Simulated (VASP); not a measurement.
# Ir (P6/mmm) in VASP: single point with PBE

Aim: the single point of Ir with PBE.

Everything below comes from runs of VASP 6.6.1. Logs are shortened: lines on timing, memory, paths and dates and some standing lists are left out, and cuts for length are marked.

## (1) The cell of the first run

The structure is hexagonal, space group P6/mmm (No. 191). Conventional cell: a = 2.642 Å, b = 2.642 Å, c = 2.579 Å, α = 90.00°, β = 90.00°, γ = 120.00°. Within 3.4 Å of Ir (site symmetry 6/mmm) lie 8 Ir at 2.58 to 2.64 Å.

This isn't the form of Ir at room conditions, which is fcc.

## (2) Single point, PBE

Input file INCAR:

```
  ALGO = Normal
  EDIFF = 1E-6
  ENCUT = 500
  GGA = PE
  GGA_COMPAT = F
  ISIF = 2
  ISMEAR = -1
  LASPH = T
  LCHARG = F
  LREAL = F
  LWAVE = F
  NBANDS = 10
  NELM = 120
  PREC = Accurate
  SIGMA = 0.1
```

Input file KPOINTS:

```
k-points
0
Gamma
  17 17 15
```

Input file POSCAR:

```
Ir
1.0
    2.6424693169      0.0000000000      0.0000000000
   -1.3212346585      2.2884455572      0.0000000000
    0.0000000000      0.0000000000      2.5794038860
Ir
1
Direct
    0.0000000000      0.0000000000      0.0000000000
```

Potentials or basis: VASP PAW PBE potentials, release 64 (Ir).

On the command line:

```bash
$ cat potpaw_PBE.64/Ir/POTCAR > POTCAR
$ mpirun -np 1 vasp_std > vasp.out
```

OUTCAR:

```text
EDIFF = 1E-6
   ENCUT = 500
   GGA = PE
   ISIF = 2
   ISMEAR = -1
   LASPH = T
   LREAL = F
   NELM = 120
   PREC = Accurate

 ion  position               nearest neighbor table
   1  0.000  0.000  0.000-

  LATTYP: Found a hexagonal cell.
 ALAT       =     2.6424693169
 C/A-ratio  =     0.9761339023

  Lattice vectors:

 A1 = (   2.6424693169,   0.0000000000,   0.0000000000)
 A2 = (  -1.3212346585,   2.2884455572,   0.0000000000)
 A3 = (   0.0000000000,   0.0000000000,   2.5794038860)

Analysis of symmetry for initial positions (statically):
=====================================================================
 Subroutine PRICEL returns:
 Original cell was already a primitive cell.

 Routine SETGRP: Setting up the symmetry group for a
 hexagonal supercell.

 Subroutine GETGRP returns: Found 24 space group operations
 (whereof 24 operations were pure point group operations)
 out of a pool of 24 trial point group operations.

The static configuration has the point symmetry D_6h.

Analysis of symmetry for dynamics (positions and initial velocities):
=====================================================================
 Subroutine PRICEL returns:
 Original cell was already a primitive cell.

 Routine SETGRP: Setting up the symmetry group for a
 hexagonal supercell.

 Subroutine GETGRP returns: Found 24 space group operations
 (whereof 24 operations were pure point group operations)
 out of a pool of 24 trial point group operations.

The dynamic configuration has the point symmetry D_6h.

 Subroutine INISYM returns: Found 24 space group operations
 (whereof 24 operations are pure point group operations),
 and found     1 'primitive' translations

----------------------------------------------------------------------------------------

                                     Primitive cell

  volume of cell :      15.5980

  direct lattice vectors                    reciprocal lattice vectors
     2.642469317  0.000000000  0.000000000     0.378433912  0.218488921  0.000000000
    -1.321234659  2.288445557  0.000000000     0.000000000  0.436977842  0.000000000
     0.000000000  0.000000000  2.579403886     0.000000000  0.000000000  0.387686475

  length of vectors
     2.642469317  2.642469317  2.579403886     0.436977842  0.436977842  0.387686475

  position of ions in fractional coordinates (direct lattice)
     0.000000000  0.000000000  0.000000000

  ion indices of the primitive-cell ions
   primitive index   ion index
                 1           1

----------------------------------------------------------------------------------------

 KPOINTS: k-points

Automatic generation of k-mesh.
 Grid dimensions read from file:
 generate k-points for:   17   17   15

 Generating k-lattice:

  Cartesian coordinates                     Fractional coordinates (reciprocal lattice)
     0.022260818  0.012852289  0.000000000     0.058823529 -0.000000000  0.000000000
     0.000000000  0.025704579  0.000000000     0.000000000  0.058823529  0.000000000
     0.000000000  0.000000000  0.025845765     0.000000000  0.000000000  0.066666667

  Length of vectors
     0.025704579  0.025704579  0.025845765

  Shift w.r.t. Gamma in fractional coordinates (k-lattice)
     0.000000000  0.000000000  0.000000000

 Subroutine IBZKPT returns following result:
 ===========================================

 Found    264 irreducible k-points:

 Following reciprocal coordinates:
            Coordinates               Weight
  0.000000  0.000000  0.000000      1.000000
  0.058824 -0.000000  0.000000      6.000000
  0.117647  0.000000  0.000000      6.000000
  0.176471  0.000000  0.000000      6.000000
  0.235294  0.000000  0.000000      6.000000
  0.294118  0.000000  0.000000      6.000000
[... 16 lines left out ...]
  0.411765  0.117647  0.000000     12.000000
  0.176471  0.176471  0.000000      6.000000
 [... further k-points ...]
   k-points           NKPTS =    264   k-points in BZ     NKDIM =    264   number of bands    NBANDS=     10
   number of dos      NEDOS =    301   number of ions     NIONS =      1
   total plane-waves  NPLWV =   8000
   dimension x,y,z NGX =    20 NGY =   20 NGZ =   20
   dimension x,y,z NGXF=    40 NGYF=   40 NGZF=   40
   ions per type =               1
   NGX,Y,Z   is equivalent  to a cutoff of  12.58, 12.58, 12.89 a.u.
   NGXF,Y,Z  is equivalent  to a cutoff of  25.17, 25.17, 25.78 a.u.
 SYSTEM =  unknown system
   PREC   = accura    normal or accurate (medium, high low for compatibility)
   ISTART =      0    job   : 0-new  1-cont  2-samecut
   ICHARG =      2    charge: 1-file 2-atom 10-const
   ISPIN  =      1    spin polarized calculation?
   LNONCOLLINEAR =      F non collinear calculations
   LSORBIT =      F    spin-orbit coupling
   LASPH  =      T    aspherical Exc in radial PAW
   ENCUT  =  500.0 eV  36.75 Ry    6.06 a.u.   4.82  4.82  4.70*2*pi/ulx,y,z
   NELM   =    120;   NELMIN=  2; NELMDL= -5     # of ELM steps
   EDIFF  = 0.1E-05   stopping-criterion for ELM
   LREAL  =      F    real-space projection
   EDIFFG = 0.1E-04   stopping-criterion for IOM
   NSW    =      0    number of steps for IOM
   IBRION =     -1    ionic relax: 0-MD 1-quasi-New 2-CG
   NFREE  =      0    steps in history (QN), initial steepest desc. (CG)
   ISIF   =      2    stress and relaxation
   ISYM   =      2    0-nonsym 1-usesym 2-fastsym
   POTIM  = 0.5000    time-step for ionic-motion
   TEBEG  =    0.0;   TEEND  =   0.0 temperature during run
   PSTRESS=    0.0 pullay stress
   NELECT =       9.0000    total number of electrons
   NUPDOWN=      -1.0000    fix difference up-down
   EMIN   =  10.00;   EMAX   =-10.00  energy-range for DOS
   EFERMI =   0.00;   METHOD = LEGACY
   ISMEAR =    -1;   SIGMA  =   0.10  broadening in eV -4-tet -1-fermi 0-gaus
   EFERMI_NEDOS =   21; number of points for ismear=-14 and -15
   IALGO  =     38    algorithm
   IMIX   =      4    mixing-type and parameters
     AMIX     =   0.40;   BMIX     =  1.00
     AMIX_MAG =   1.60;   BMIX_MAG =  1.00
  volume/ion in A,a.u.               =      15.60       105.26
  Fermi-wavevector in a.u.,A,eV,Ry     =   1.362905  2.575518 25.272972  1.857511
  Thomas-Fermi vector in A             =   2.489355
   LORBIT       =      0    0 simple, 1 ext, 2 COOP (PROOUT), +10 PAW based schemes
   GGA     = PE    functional components
   LHFCALC =     F    Hartree Fock is set to
   AEXX    =    0.0000 exact exchange contribution
   IVDW    =     0    specifies the selected vdW correction
   LEPSILON=     F    determine dielectric tensor
   LRPA    =     F    only Hartree local field effects (RPA)
 non-spin polarized calculation
  energy-cutoff  :      500.00
  volume of cell :       15.60
 maximum number of plane-waves:       409
 NGX is ok and might be reduce to    20

 number of electron       9.0000000 magnetization

 Free energy of the ion-electron system (eV)
  ---------------------------------------------------
  ext. energy  EPLUGINS =         0.00000000
  ---------------------------------------------------
  free energy    TOTEN  =        -8.29317216 eV

  energy without entropy =       -8.24633402  energy(sigma->0) =       -8.26975309

 E-fermi :   8.5201     XC(G=0): -13.3120

 val. band max:        8.5144203895   @ k =   0.0000   0.0000   0.2667
 cond. band min:       8.5330704409   @ k =   0.2353   0.2353   0.0667
 fundamental gap:      0.0186500514
 Fermi energy:         8.5201200106

 k-point     1 :       0.0000    0.0000    0.0000
  band No.  band energies     occupation
      1      -1.2535      2.00000
      2       2.3249      2.00000
      3       5.4408      2.00000
      4       5.4408      2.00000
      5       9.9604      0.00000
      6       9.9604      0.00000
      7      23.3375      0.00000
      8      23.9047      0.00000
      9      30.6718      0.00000
     10      30.6718      0.00000

 k-point     2 :       0.0588   -0.0000    0.0000
  band No.  band energies     occupation
      1      -1.1063      2.00000
      2       2.3820      2.00000
      3       5.3302      2.00000
      4       5.5664      2.00000
      5       9.8133      0.00000
      6       9.9359      0.00000
      7      23.6261      0.00000
      8      24.1720      0.00000
      9      29.2760      0.00000
     10      30.2810      0.00000

 k-point     3 :       0.1176    0.0000    0.0000
  band No.  band energies     occupation
      1      -0.6833      2.00000
      2       2.5459      2.00000
      3       5.0487      2.00000
      4       5.9372      2.00000
      5       9.4171      0.00025
      6       9.8665      0.00000
      7      24.4373      0.00000
      8      24.8014      0.00000
      9      27.4039      0.00000
     10      29.3266      0.00000

 k-point     4 :       0.1765    0.0000    0.0000
  band No.  band energies     occupation
      1      -0.0472      2.00000
      2       2.7796      2.00000
      3       4.7467      2.00000
      4       6.5337      2.00000
      5       8.8750      0.05590
      6       9.7627      0.00001
      7      24.4185      0.00000
      8      25.6353      0.00000
      9      26.7810      0.00000
     10      28.1149      0.00000

 k-point     5 :       0.2353    0.0000    0.0000
  band No.  band energies     occupation
      1       0.6744      2.00000
      2       2.9594      2.00000
      3       4.7103      2.00000
      4       7.3197      1.99999
      5       8.2924      1.81392
      6       9.6399      0.00003
      7      22.5514      0.00000
      8      26.8042      0.00000
      9      27.0437      0.00000
     10      27.5908      0.00000

 k-point     6 :       0.2941    0.0000    0.0000
  band No.  band energies     occupation
      1       1.2732      2.00000
      2       2.9809      2.00000
      3       5.2384      2.00000
      4       7.7506      1.99909
      5       8.2349      1.89083
      6       9.5154      0.00010
      7      20.5566      0.00000
      8      25.4766      0.00000
      9      27.9824      0.00000
     10      28.4464      0.00000
[... 183 lines left out ...]
 k-point    21 :       0.2941    0.1176    0.0000
  band No.  band energies     occupation
      1       2.0611      2.00000
      2       3.1772      2.00000
      3       5.4014      2.00000
      4       7.3500      1.99998
      5       9.1521      0.00359
      6      10.0880      0.00000
      7      18.4623      0.00000
      8      22.3518      0.00000
      9      28.0962      0.00000
     10      30.4410      0.00000

 k-point    22 :       0.3529    0.1176    0.0000
  band No.  band energies     occupation
      1       2.0798      2.00000
      2       3.2996      2.00000
      3       6.4041      2.00000
      4       7.0863      2.00000
      5       9.0366      0.01136
      6      11.1215      0.00000
      7      16.7450      0.00000
      8      21.4673      0.00000
      9      27.4284      0.00000
     10      31.2538      0.00000

 k-point    23 :       0.4118    0.1176    0.0000
  band No.  band energies     occupation
      1       2.0229      2.00000
      2       3.4146      2.00000
      3       6.9498      2.00000
      4       7.1203      2.00000
      5       8.9753      0.02087
      6      11.8375      0.00000
      7      15.5929      0.00000
      8      20.9257      0.00000
      9      27.1063      0.00000
     10      31.5893      0.00000

 k-point    24 :       0.1765    0.1765    0.0000
  band No.  band energies     occupation
      1       1.7783      2.00000
      2       3.6318      2.00000
      3       3.8402      2.00000
      4       7.8120      1.99832
      5       8.9943      0.01730
      6       9.2555      0.00128
      7      20.8991      0.00000
      8      22.8148      0.00000
      9      29.1582      0.00000
     10      29.5890      0.00000

 [... further k-points ...]

------------------------ aborting loop because EDIFF is reached ----------------------------------------

  FORCE on cell =-STRESS in cart. coord.  units (eV):
  Direction    XX          YY          ZZ          XY          YZ          ZX
  --------------------------------------------------------------------------------------
  -------------------------------------------------------------------------------------
  Total        0.5904971      0.5904971      0.5743437     -0.0000000      0.0000000      0.0000000
  in kB       60.6538610     60.6538610     58.9946398     -0.0000000      0.0000000      0.0000000
  external PRESSURE =      60.1007873 kB  Pullay stress =       0.0000000 kB

 VOLUME and BASIS-vectors are now :
 -----------------------------------------------------------------------------
  energy-cutoff  :      500.00
  volume of cell :       15.60
      direct lattice vectors                 reciprocal lattice vectors
     2.642469317  0.000000000  0.000000000     0.378433912  0.218488921  0.000000000
    -1.321234659  2.288445557  0.000000000     0.000000000  0.436977842  0.000000000
     0.000000000  0.000000000  2.579403886     0.000000000  0.000000000  0.387686475

 POSITION                                       TOTAL-FORCE (eV/Angst)
 -----------------------------------------------------------------------------------
      0.00000      0.00000      0.00000         0.000000      0.000000      0.000000
 -----------------------------------------------------------------------------------
    total drift:                                0.000000      0.000000      0.000000

  FREE ENERGIE OF THE ION-ELECTRON SYSTEM (eV)
  ---------------------------------------------------
  free  energy   TOTEN  =        -8.2931721581 eV

  energy  without entropy=       -8.2463340223  energy(sigma->0) =       -8.26975309
```

Run time: 44 s. Hardware: 1 thread of Intel Xeon (Emerald Rapids), shared host; peak memory 0.16 GiB.

What came out:

```
Free energy            : -8.2932 eV
Pressure               : 6.0 GPa
Band gap on the k mesh : zero (an odd number of electrons rules out a gap without spin polarisation)
```

Caveat: the cell stands under pressure; spin-orbit coupling is left out, which moves the levels of the heavy elements.
